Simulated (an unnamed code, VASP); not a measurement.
# InSb3: VASP beside the unnamed code

```xyz
4
Lattice="5.1120 0.0000 0.0000 0.0000 5.1120 0.0000 0.0000 0.0000 4.3546" Properties=species:S:1:pos:R:3 pbc="T T T"
In    0.0000    0.0000    0.0000
Sb    2.5560    0.0000    2.1773
Sb    0.0000    2.5560    2.1773
Sb    2.5560    2.5560    0.0000
```

Change from the starting cell: strain +0.080 along x and y, -0.080 along z, atoms carried along.

Alike in both runs: task single point; functional PBE; dispersion D3(BJ); k mesh 10 × 10 × 10; occupations gaussian, width 0.15 eV; no spin polarisation.

|  | VASP | unnamed code |
| --- | --- | --- |
| version | VASP 6.6.1 | unnamed code |
| potentials or method | VASP PAW PBE potentials, release 64 (In_d, Sb) | scalar-relativistic, plane waves, PAW |
| plane-wave cutoff (eV) | 520 | 420 |
| valence electrons in the cell | 28 | 58 |

|  | VASP | unnamed code | unnamed code less VASP |
| --- | --- | --- | --- |
| gap on the k mesh at the Fermi level (eV) | none | none | - |
| pressure (GPa) | -3.8 | -3.7 | +0.09 |
| traceless stress, the component that is largest in VASP (GPa) | -0.60 | -0.59 | +0.001 |

A gap of «none» marks a metal or a gap that the smearing closes. VASP's potentials hold 28 valence electrons a cell and the unnamed code's 58, so a difference there can come from the potentials and not from the codes.

Neither program's run includes spin-orbit coupling.

Cost of the runs:

- unnamed code: 12 s of wall time on 2 threads of an Intel Xeon at 2.7 GHz, started by `dft run input.yaml --threads 2 --pin off --max-ram 5120MiB --backend cpu --events-out ev --progress --plain --runs-dir out`.

Each run was timed once on a host shared with other jobs, which can slow it. A time includes anything else that the run computed. The unnamed code was a development build. These times show the scale of the cost.
